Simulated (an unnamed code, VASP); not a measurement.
SnS2: VASP beside the unnamed code

```
Sn S
1.0
     3.66076    0.00000    0.00000
    -1.83038    3.17031    0.00000
     0.00000    0.00000    5.96179
Sn S
1 2
Cartesian
  0.0000 0.0000 0.0000
  0.0000 2.1135 1.4642
  1.8304 1.0568 4.4976
```

Alike in both runs: task single point; functional r2SCAN0; k mesh 6 × 6 × 4; no spin polarisation.

|  | VASP | unnamed code |
| --- | --- | --- |
| version | VASP 6.6.1 | unnamed code |
| potentials or method | VASP PAW PBE potentials, release 64 (Sn_d, S) | plane waves, PAW |
| plane-wave cutoff (eV) | 440 | 500 |
| occupations | gaussian, width 0.01 eV | fixed |
| valence electrons in the cell | 26 | 26 |

|  | VASP | unnamed code | unnamed code less VASP |
| --- | --- | --- | --- |
| gap on the k mesh at the Fermi level (eV) | 3.31 | 3.28 | -0.027 |
| pressure (GPa) | -1.5 | -1.4 | +0.16 |
| traceless stress, the component that is largest in VASP (GPa) | -0.12 | -0.10 | +0.025 |
| rms of the force components (eV/Å) | 0.185 | 0.188 | +0.0027 |

VASP's potentials were made for PBE, not for r2SCAN0. Atom by atom the forces differ by 0.003 eV/Å (rms over components). The unnamed code's warnings: stress exchange threshold loose, stress scf threshold loose.

How long it took:

|  | VASP | unnamed code |
| --- | --- | --- |
| wall time | not given | 268 s |
| run on | 4 cores (one MPI rank each) | 2 threads |
| processor | Intel Xeon 6975P-C (Granite Rapids) | Arm Neoverse N1 |
| launch command | `mpirun -np 4 vasp_std > vasp.out` | `dft run input.yaml --threads 2 --pin off --max-ram 2211MiB --backend cpu --events-out ev --progress --plain --runs-dir out` |

Each run was timed once on a shared host, so it is rough. A run may also have computed things that aren't shown. The unnamed code was a development build. These times show the scale of the cost.
